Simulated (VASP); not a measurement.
# MgZrH4: single point with PBE

Crystal: MgZrH4.

```
Mg Zr H
1.0
     0.00000    3.03559    3.03559
     3.03559    0.00000    3.03559
     3.03559    3.03559    0.00000
Mg Zr H
1 1 4
Direct
  0.75000 0.75000 0.75000
  0.00000 0.00000 0.00000
  0.89725 0.36758 0.36758
  0.36758 0.36758 0.36758
  0.36758 0.89725 0.36758
  0.36758 0.36758 0.89725
```

The cell was generated, and may not be a known phase.

```json
{"Program": "VASP 6.6.1", "Task": "single point", "Functional": "PBE", "Potentials or basis": "VASP PAW PBE potentials, release 64 (Mg, Zr_sv, H)", "Cutoff": "600 eV", "k mesh": "3 × 3 × 3", "Occupations": "gaussian, width 0.15 eV", "Spin": "no spin polarisation", "Dipole correction": "no", "Further INCAR settings": "ALGO = Normal; EDIFF = 1e-06; NBANDS = 18"}
```

```yaml
Pressure: -0.7 GPa
Largest_force: 0.011 eV/Å
Band_gap_on_the_k_mesh: zero (bands 9 and 10 overlap by 0.10 eV)
```

Forces in eV/Å, atoms in the order of the input:
```
Mg   0.000  0.000  0.000
Zr   0.000  0.000  0.000
H   -0.007  0.007  0.007
H   -0.007 -0.007 -0.007
H    0.007 -0.007  0.007
H    0.007  0.007 -0.007
```

Levels at points of the mesh, in eV from the Fermi level:
```tsv
k point	band 6	band 7	band 8	band 9	band 10	band 11	band 12	band 13
(0.00, 0.00, 0.00)	-2.45	-2.45	-2.45	0.09	0.09	1.30	1.30	1.30
```

Run time: 9.9 s on 1 thread of AMD EPYC 7R13 Processor (Zen 3), on a shared host, peak memory 0.17 GiB.

Caveat: the k points lie up to 0.60 Å⁻¹ apart.
